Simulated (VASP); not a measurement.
# Pb (Im-3m) in VASP: relaxation of cell and atoms with PBEsol

Aim: the relaxation of cell and atoms of Pb with PBEsol.

Program: VASP 6.6.1. These are calculated values, not measurements. Logs are shortened: lines on timing, memory, paths and dates and some standing lists are left out, and cuts for length are marked.

## Step 1: The cell of the first run

The structure is cubic, space group Im-3m (No. 229). Conventional cell: a = 3.930 Å, b = 3.930 Å, c = 3.930 Å, α = 90.00°, β = 90.00°, γ = 90.00°. Within 4.5 Å of Pb (site symmetry m-3m) lie 14 Pb at 3.40 to 3.93 Å.

This isn't the form of Pb at room conditions, which is fcc.

## Step 2: Relaxation of cell and atoms, PBEsol

INCAR

```
PREC     = Accurate       # precision mode
ENCUT    = 500            # plane-wave cutoff, eV
EDIFF    = 1E-7           # SCF threshold, eV
ISMEAR   = 1              # smearing method
SIGMA    = 0.05           # smearing width, eV
LREAL    = F              # projectors in reciprocal space
LASPH    = T              # aspherical terms in the spheres
NELM     = 120            # most SCF steps
ALGO     = Normal         # electronic algorithm
ISIF     = 3              # what is computed and relaxed
LWAVE    = F              # write WAVECAR
LCHARG   = F              # write CHGCAR
GGA      = PS             # functional
IBRION   = 2              # ionic algorithm
NSW      = 80             # ionic steps
EDIFFG   = -0.03          # ionic threshold
GGA_COMPAT= F            
NELMIN   = 4
```

KPOINTS

```
Automatic mesh
0
Gamma
  7 7 7
```

POSCAR

```
Pb
1.0
    1.9650000000      1.9650000000      1.9650000000
   -1.9650000000      1.9650000000      1.9650000000
   -1.9650000000     -1.9650000000      1.9650000000
Pb
1
Direct
    0.0000000000      0.0000000000      0.0000000000
```

Potentials or basis: VASP PAW PBE potentials, release 64 (Pb_d).

Command:

```bash
$ cat potpaw_PBE.64/Pb_d/POTCAR > POTCAR
$ mpirun -np 1 vasp_std > vasp.out
```

OUTCAR:

```text
PREC = Accurate
   ENCUT = 500
   EDIFF = 1E-7
   ISMEAR = 1
   LREAL = F
   LASPH = T
   NELM = 120
   ISIF = 3
   GGA = PS
   IBRION = 2
   NSW = 80
   EDIFFG = -0.03
   NELMIN = 4

 ion  position               nearest neighbor table
   1  0.000  0.000  0.000-

  LATTYP: Found a body centered cubic cell.
 ALAT       =     3.9300000000

  Lattice vectors:

 A1 = (   1.9650000000,  -1.9650000000,  -1.9650000000)
 A2 = (   1.9650000000,   1.9650000000,   1.9650000000)
 A3 = (  -1.9650000000,  -1.9650000000,   1.9650000000)

Analysis of symmetry for initial positions (statically):
=====================================================================
 Subroutine PRICEL returns:
 Original cell was already a primitive cell.

 Routine SETGRP: Setting up the symmetry group for a
 body centered cubic supercell.

 Subroutine GETGRP returns: Found 48 space group operations
 (whereof 48 operations were pure point group operations)
 out of a pool of 48 trial point group operations.

The static configuration has the point symmetry O_h .

Analysis of symmetry for dynamics (positions and initial velocities):
=====================================================================
 Subroutine PRICEL returns:
 Original cell was already a primitive cell.

 Routine SETGRP: Setting up the symmetry group for a
 body centered cubic supercell.

 Subroutine GETGRP returns: Found 48 space group operations
 (whereof 48 operations were pure point group operations)
 out of a pool of 48 trial point group operations.

The dynamic configuration has the point symmetry O_h .

 Subroutine INISYM returns: Found 48 space group operations
 (whereof 48 operations are pure point group operations),
 and found     1 'primitive' translations

----------------------------------------------------------------------------------------

                                     Primitive cell

  volume of cell :      30.3492

  direct lattice vectors                    reciprocal lattice vectors
     1.965000000  1.965000000  1.965000000     0.254452926  0.000000000  0.254452926
    -1.965000000  1.965000000  1.965000000    -0.254452926  0.254452926  0.000000000
    -1.965000000 -1.965000000  1.965000000     0.000000000 -0.254452926  0.254452926

  length of vectors
     3.403479837  3.403479837  3.403479837     0.359850779  0.359850779  0.359850779

  position of ions in fractional coordinates (direct lattice)
     0.000000000  0.000000000  0.000000000

  ion indices of the primitive-cell ions
   primitive index   ion index
                 1           1

----------------------------------------------------------------------------------------

 KPOINTS: Automatic mesh

Automatic generation of k-mesh.
 Grid dimensions read from file:
 generate k-points for:    7    7    7

 Generating k-lattice:

  Cartesian coordinates                     Fractional coordinates (reciprocal lattice)
     0.036350418  0.000000000  0.036350418     0.142857143  0.000000000  0.000000000
    -0.036350418  0.036350418  0.000000000     0.000000000  0.142857143  0.000000000
     0.000000000 -0.036350418  0.036350418     0.000000000  0.000000000  0.142857143

  Length of vectors
     0.051407254  0.051407254  0.051407254

  Shift w.r.t. Gamma in fractional coordinates (k-lattice)
     0.000000000  0.000000000  0.000000000

 Subroutine IBZKPT returns following result:
 ===========================================

 Found     20 irreducible k-points:

 Following reciprocal coordinates:
            Coordinates               Weight
  0.000000  0.000000  0.000000      1.000000
  0.142857  0.000000  0.000000     12.000000
  0.285714  0.000000  0.000000     12.000000
  0.428571  0.000000  0.000000     12.000000
  0.285714  0.142857  0.000000     24.000000
  0.428571  0.142857  0.000000     48.000000
[... 12 lines left out ...]
 -0.428571  0.428571  0.285714      8.000000
  0.428571  0.428571  0.428571      6.000000
   k-points           NKPTS =     20   k-points in BZ     NKDIM =     20   number of bands    NBANDS=     11
   number of dos      NEDOS =    301   number of ions     NIONS =      1
   total plane-waves  NPLWV =  21952
   dimension x,y,z NGX =    28 NGY =   28 NGZ =   28
   dimension x,y,z NGXF=    56 NGYF=   56 NGZF=   56
   ions per type =               1
   NGX,Y,Z   is equivalent  to a cutoff of  13.68, 13.68, 13.68 a.u.
   NGXF,Y,Z  is equivalent  to a cutoff of  27.35, 27.35, 27.35 a.u.
 SYSTEM =  unknown system
   PREC   = accura    normal or accurate (medium, high low for compatibility)
   ISTART =      0    job   : 0-new  1-cont  2-samecut
   ICHARG =      2    charge: 1-file 2-atom 10-const
   ISPIN  =      1    spin polarized calculation?
   LNONCOLLINEAR =      F non collinear calculations
   LSORBIT =      F    spin-orbit coupling
   LASPH  =      T    aspherical Exc in radial PAW
   ENCUT  =  500.0 eV  36.75 Ry    6.06 a.u.   6.21  6.21  6.21*2*pi/ulx,y,z
   NELM   =    120;   NELMIN=  4; NELMDL= -5     # of ELM steps
   EDIFF  = 0.1E-06   stopping-criterion for ELM
   LREAL  =      F    real-space projection
   EDIFFG = -.3E-01   stopping-criterion for IOM
   NSW    =     80    number of steps for IOM
   IBRION =      2    ionic relax: 0-MD 1-quasi-New 2-CG
   NFREE  =      1    steps in history (QN), initial steepest desc. (CG)
   ISIF   =      3    stress and relaxation
   ISYM   =      2    0-nonsym 1-usesym 2-fastsym
   POTIM  = 0.5000    time-step for ionic-motion
   TEBEG  =    0.0;   TEEND  =   0.0 temperature during run
   PSTRESS=    0.0 pullay stress
   NELECT =      14.0000    total number of electrons
   NUPDOWN=      -1.0000    fix difference up-down
   EMIN   =  10.00;   EMAX   =-10.00  energy-range for DOS
   EFERMI =   0.00;   METHOD = LEGACY
   ISMEAR =     1;   SIGMA  =   0.05  broadening in eV -4-tet -1-fermi 0-gaus
   EFERMI_NEDOS =   21; number of points for ismear=-14 and -15
   IALGO  =     38    algorithm
   IMIX   =      4    mixing-type and parameters
     AMIX     =   0.40;   BMIX     =  1.00
     AMIX_MAG =   1.60;   BMIX_MAG =  1.00
  volume/ion in A,a.u.               =      30.35       204.81
  Fermi-wavevector in a.u.,A,eV,Ry     =   1.264935  2.390381 21.770154  1.600061
  Thomas-Fermi vector in A             =   2.398215
   LORBIT       =      0    0 simple, 1 ext, 2 COOP (PROOUT), +10 PAW based schemes
   GGA     = PS    functional components
   LHFCALC =     F    Hartree Fock is set to
   AEXX    =    0.0000 exact exchange contribution
   IVDW    =     0    specifies the selected vdW correction
   LEPSILON=     F    determine dielectric tensor
   LRPA    =     F    only Hartree local field effects (RPA)
 conjugate gradient relaxation of ions
 non-spin polarized calculation
 Methfessel and Paxton  Order N= 1 SIGMA  =   0.05
  energy-cutoff  :      500.00
  volume of cell :       30.35
 maximum number of plane-waves:       784
 NGX is ok and might be reduce to    28

--------------------------------------- Ionic step        1  -------------------------------------------

 number of electron      14.0000004 magnetization

 Free energy of the ion-electron system (eV)
  ---------------------------------------------------
  ext. energy  EPLUGINS =         0.00000000
  ---------------------------------------------------
  free energy    TOTEN  =        -3.98681535 eV

  energy without entropy =       -3.98645448  energy(sigma->0) =       -3.98669506

------------------------ aborting loop because EDIFF is reached ----------------------------------------

  FORCE on cell =-STRESS in cart. coord.  units (eV):
  Direction    XX          YY          ZZ          XY          YZ          ZX
  --------------------------------------------------------------------------------------
  -------------------------------------------------------------------------------------
  Total       -0.2571713     -0.2571713     -0.2571713      0.0000000      0.0000000      0.0000000
  in kB      -13.5764255    -13.5764255    -13.5764255      0.0000000      0.0000000      0.0000000
  external PRESSURE =     -13.5764255 kB  Pullay stress =       0.0000000 kB

 VOLUME and BASIS-vectors are now :
 -----------------------------------------------------------------------------
  energy-cutoff  :      500.00
  volume of cell :       30.35
      direct lattice vectors                 reciprocal lattice vectors
     1.965000000  1.965000000  1.965000000     0.254452926  0.000000000  0.254452926
    -1.965000000  1.965000000  1.965000000    -0.254452926  0.254452926  0.000000000
    -1.965000000 -1.965000000  1.965000000     0.000000000 -0.254452926  0.254452926

 POSITION                                       TOTAL-FORCE (eV/Angst)
 -----------------------------------------------------------------------------------
      0.00000      0.00000      0.00000         0.000000     -0.000000      0.000000
 -----------------------------------------------------------------------------------
    total drift:                               -0.000000      0.000000     -0.000000

  FREE ENERGIE OF THE ION-ELECTRON SYSTEM (eV)
  ---------------------------------------------------
  free  energy   TOTEN  =        -3.9868153470 eV

  energy  without entropy=       -3.9864544799  energy(sigma->0) =       -3.98669506
[... 15 lines left out ...]
 VOLUME and BASIS-vectors are now :
 -----------------------------------------------------------------------------
  energy-cutoff  :      500.00
  volume of cell :       29.23
      direct lattice vectors                 reciprocal lattice vectors
     1.940620979  1.940620979  1.940620979     0.257649487  0.000000000  0.257649487
    -1.940620979  1.940620979  1.940620979    -0.257649487  0.257649487  0.000000000
    -1.940620979 -1.940620979  1.940620979     0.000000000 -0.257649487  0.257649487

 POSITION                                       TOTAL-FORCE (eV/Angst)
 -----------------------------------------------------------------------------------
     -1.94062      1.94062      1.94062         0.000000      0.000000      0.000000
 -----------------------------------------------------------------------------------
    total drift:                               -0.000000      0.000000      0.000000

  FREE ENERGIE OF THE ION-ELECTRON SYSTEM (eV)
  ---------------------------------------------------
  free  energy   TOTEN  =        -3.9900933052 eV

  energy  without entropy=       -3.9897324180  energy(sigma->0) =       -3.98997301

--------------------------------------- Ionic step        3  -------------------------------------------

 number of electron      14.0000001 magnetization

 Free energy of the ion-electron system (eV)
  ---------------------------------------------------
  ext. energy  EPLUGINS =         0.00000000
  ---------------------------------------------------
  free energy    TOTEN  =        -3.99049376 eV

  energy without entropy =       -3.99013287  energy(sigma->0) =       -3.99037346

 E-fermi :   7.5053     XC(G=0): -10.4772

 val. band max:        7.4896978472   @ k =   0.2857   0.0000   0.0000
 cond. band min:       7.7694564445   @ k =   0.2857   0.1429   0.1429
 fundamental gap:      0.2797585973
 Fermi energy:         7.5052749960

 k-point     1 :       0.0000    0.0000    0.0000
  band No.  band energies     occupation
      1      -9.6663      2.00000
      2      -9.6663      2.00000
      3      -9.6663      2.00000
      4      -9.4057      2.00000
      5      -9.4057      2.00000
      6      -4.5509      2.00000
      7      15.2983      0.00000
      8      15.2983      0.00000
      9      15.2983      0.00000
     10      18.5605      0.00000
     11      18.5605      0.00000

 k-point     2 :       0.1429    0.0000    0.0000
  band No.  band energies     occupation
      1      -9.6841      2.00000
      2      -9.6475      2.00000
      3      -9.5898      2.00000
      4      -9.4242      2.00000
      5      -9.4072      2.00000
      6      -4.1224      2.00000
      7      11.9846      0.00000
      8      14.0621      0.00000
      9      14.6991      0.00000
     10      17.0138      0.00000
     11      17.8329      0.00000

 k-point     3 :       0.2857    0.0000    0.0000
  band No.  band energies     occupation
      1      -9.7239      2.00000
      2      -9.6382      2.00000
      3      -9.4417      2.00000
      4      -9.4128      2.00000
      5      -9.4103      2.00000
      6      -2.8476      2.00000
      7       7.4897      1.50000
      8      12.2169      0.00000
      9      13.5143      0.00000
     10      15.7706      0.00000
     11      16.9871      0.00000
[... 249 lines left out ...]
 VOLUME and BASIS-vectors are now :
 -----------------------------------------------------------------------------
  energy-cutoff  :      500.00
  volume of cell :       29.50
      direct lattice vectors                 reciprocal lattice vectors
     1.946569274  1.946569274  1.946569274     0.256862166  0.000000000  0.256862166
    -1.946569274  1.946569274  1.946569274    -0.256862166  0.256862166  0.000000000
    -1.946569274 -1.946569274  1.946569274     0.000000000 -0.256862166  0.256862166

 POSITION                                       TOTAL-FORCE (eV/Angst)
 -----------------------------------------------------------------------------------
     -0.00000     -0.00000      0.00000         0.000000     -0.000000      0.000000
 -----------------------------------------------------------------------------------
    total drift:                               -0.000000      0.000000     -0.000000

  FREE ENERGIE OF THE ION-ELECTRON SYSTEM (eV)
  ---------------------------------------------------
  free  energy   TOTEN  =        -3.9904937562 eV

  energy  without entropy=       -3.9901328690  energy(sigma->0) =       -3.99037346

 reached required accuracy - stopping structural energy minimisation
```

Run time: 17 s. Hardware: 1 thread of Intel Xeon 8481C, shared host; peak memory 0.16 GiB.

What came out:

| Property | Result |
| --- | --- |
| Free energy | -3.9905 eV |
| Relaxed volume | 29.50 Å³/atom |
| Relaxed cell | a = 3.372 Å, b = 3.372 Å, c = 3.372 Å, α = 70.53°, β = 109.47°, γ = 70.53° |
| Space group after relaxing (to 0.1 Å) | Im-3m (No. 229) |
| Energy gained by relaxing | 3.7 meV/atom |
| Ionic steps | 3 |
| Pressure after relaxing | 0.0 GPa |
| Band gap on the k mesh | zero (bands 7 and 8 overlap by 9.66 eV) |

Step by step:
```tsv
step	energy change (eV)	largest force (eV/Å)	pressure (GPa)	volume (Å³)
1	0.0000	0.0000	-1.36	30.35
2	-0.0033	0.0000	0.48	29.23
3	-0.0037	0.0000	0.00	29.50
```

Final structure:
```cif
data_structure
_symmetry_space_group_name_H-M 'P 1'
_symmetry_Int_Tables_number 1
_cell_length_a 3.3716
_cell_length_b 3.3716
_cell_length_c 3.3716
_cell_angle_alpha 70.529
_cell_angle_beta 109.471
_cell_angle_gamma 70.529
_cell_volume 29.50
loop_
_atom_site_label
_atom_site_type_symbol
_atom_site_fract_x
_atom_site_fract_y
_atom_site_fract_z
_atom_site_occupancy
Pb1 Pb 0.00000 0.00000 0.00000 1
```

Levels at points of the mesh, in eV from the Fermi level:
| k point | band 5 | band 6 | band 7 | band 8 | band 9 | band 10 |
| --- | --- | --- | --- | --- | --- | --- |
| (0.00, 0.00, 0.00) | -16.91 | -12.06 | 7.79 | 7.79 | 7.79 | 11.06 |

Caveat: the PAW data sets were made with another functional, which shifts forces and pressure a little; spin-orbit coupling is left out, which moves the levels of the heavy elements.

The gap in the log of VASP goes by the Fermi energy; the results here count the filled bands.